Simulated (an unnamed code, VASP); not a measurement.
**Two plane-wave programs on CoO**

Contents of INCAR:

```
SYSTEM = CoO
PREC = Accurate
ENCUT = 700
EDIFF = 1E-6
ISMEAR = 0
SIGMA = 0.05
LREAL = .FALSE.
LASPH = .TRUE.
NELM = 200
ALGO = Normal
ISIF = 2
LWAVE = .FALSE.
LCHARG = .FALSE.
ISPIN = 2
MAGMOM = 2.8 2.8 0.32 0.32
LORBIT = 11
LMAXMIX = 4
LDAU = .TRUE.
LDAUTYPE = 2
LDAUL = 2 -1
LDAUU = 1 0
LDAUJ = 0 0
LDAUPRINT = 1
GGA = PE
NBANDS = 35
GGA_COMPAT = .FALSE.
```

Contents of KPOINTS:

```
regular mesh
0
G
  8 8 8
  0 0 0
```

POSCAR

```
CoO
1.0
    0.0000000000      2.1315016600      2.1315016600
    2.1315016600      0.0000000000      2.1315016600
    4.2630033200      4.2630033200      0.0000000000
Co O
2 2
Direct
    0.0000000000      0.0000000000      0.0000000000
    0.0000000000      0.0000000000      0.5000000000
    0.5000000000      0.5000000000      0.2500000000
    0.5000000000      0.5000000000      0.7500000000
```

Input for the unnamed code:

```yaml
crystal:
  lattice:
    - [0.0, 2.13150166, 2.13150166]
    - [2.13150166, 0.0, 2.13150166]
    - [4.26300332, 4.26300332, 0.0]
  atoms:
    - { symbol: Co, position: [0.0, 0.0, 0.0], spin: 3.0 }
    - { symbol: O, position: [0.5, 0.5, 0.25] }
    - { symbol: Co, position: [0.0, 0.0, 0.5], spin: 3.0 }
    - { symbol: O, position: [0.5, 0.5, 0.75] }
basis:
  ecutwfc: 420
  ecutrho_ratio: 4
kpoints:
  mp_grid: { grid: [8, 8, 8] }
hamiltonian:
  xc: pbe
  hubbard:
    sites:
      - { site: 0, l: d, u_eff: 1.0, starting_ns: [{ spin: up, occupation_matrix: s0up }, { spin: down, occupation_matrix: s0down }] }
      - { site: 2, l: d, u_eff: 1.0, starting_ns: [{ spin: up, occupation_matrix: s2up }, { spin: down, occupation_matrix: s2down }] }
    occupation_matrices:
      s0up:
        matrix:
          - [0.97, 0.0, 0.0, 0.0, 0.0]
          - [0.0, 0.97, 0.0, 0.0, 0.0]
          - [0.0, 0.0, 0.97, 0.0, 0.0]
          - [0.0, 0.0, 0.0, 0.97, 0.0]
          - [0.0, 0.0, 0.0, 0.0, 0.97]
      s0down:
        matrix:
          - [0.02, 0.00026, 0.00048, 0.0, -0.00078]
          - [0.00026, 0.63395, -0.32818, 0.00072, -0.31403]
          - [0.00048, -0.32818, 0.6495, -0.00061, -0.30668]
          - [0.0, 0.00072, -0.00061, 0.02, -0.00013]
          - [-0.00078, -0.31403, -0.30668, -0.00013, 0.67655]
      s2up:
        matrix:
          - [0.97, 0.0, 0.0, 0.0, 0.0]
          - [0.0, 0.97, 0.0, 0.0, 0.0]
          - [0.0, 0.0, 0.97, 0.0, 0.0]
          - [0.0, 0.0, 0.0, 0.97, 0.0]
          - [0.0, 0.0, 0.0, 0.0, 0.97]
      s2down:
        matrix:
          - [0.02, 0.00026, 0.00048, 0.0, -0.00078]
          - [0.00026, 0.63395, -0.32818, 0.00072, -0.31403]
          - [0.00048, -0.32818, 0.6495, -0.00061, -0.30668]
          - [0.0, 0.00072, -0.00061, 0.02, -0.00013]
          - [-0.00078, -0.31403, -0.30668, -0.00013, 0.67655]
    ns_hold: { iters: 10 }
scf:
  occupations: { method: gaussian, width: 0.05 }
  lower_state_search: "off"
  max_iter: 150
output:
  forces: true
  stress: true
  eigenvalues: true
  populations: true
  hubbard: { sites: [{ site: 0, l: d }, { site: 2, l: d }] }
  write_density: true
  write_potential: true
  elf: true
  volumetric_format: npy
magnetization:
  spin_polarized: true
```

Alike in both runs: task single point; functional PBE; k mesh 8 × 8 × 8; occupations gaussian, width 0.05 eV; collinear spin; Hubbard terms Co d U = 1.0 eV.

|  | VASP | unnamed code |
| --- | --- | --- |
| version | VASP 6.6.1 | unnamed code |
| potentials or method | VASP PAW PBE potentials, release 64 (Co_sv, O) | scalar-relativistic, plane waves, PAW |
| plane-wave cutoff (eV) | 700 | 420 |
| valence electrons in the cell | 46 | 46 |

|  | VASP | unnamed code | unnamed code less VASP |
| --- | --- | --- | --- |
| gap on the k mesh at the Fermi level (eV) | none | none | - |
| pressure (GPa) | -3.2 | 4.3 | +7.51 |
| net moment per atom (μB) | 1.50 | 1.50 | -0.004 |
| size of the moment on the site where the two differ most (μB) | 2.61 | 2.55 | -0.061 |

Site moments also hang on the region over which each program counts them. The programs project onto different local orbitals, so the same U acts differently, and such runs can settle in different states. A gap of «none» marks a metal or a gap that the smearing closes. The unnamed code's warnings: filled band counts differ across k points, symmetry narrowed by occupation matrices.

Cost of the runs:

- unnamed code: 51 s of wall time on 2 threads of an Intel Xeon Platinum 8259CL (Skylake/Cascade Lake), started by `dft run input.yaml --threads 2 --pin off --max-ram 3072MiB --backend cpu --events-out ev --progress --plain --runs-dir out`.

Each time is that of a single run on a shared host, so it is rough. A time includes anything else that the run computed. The unnamed code was a development build.
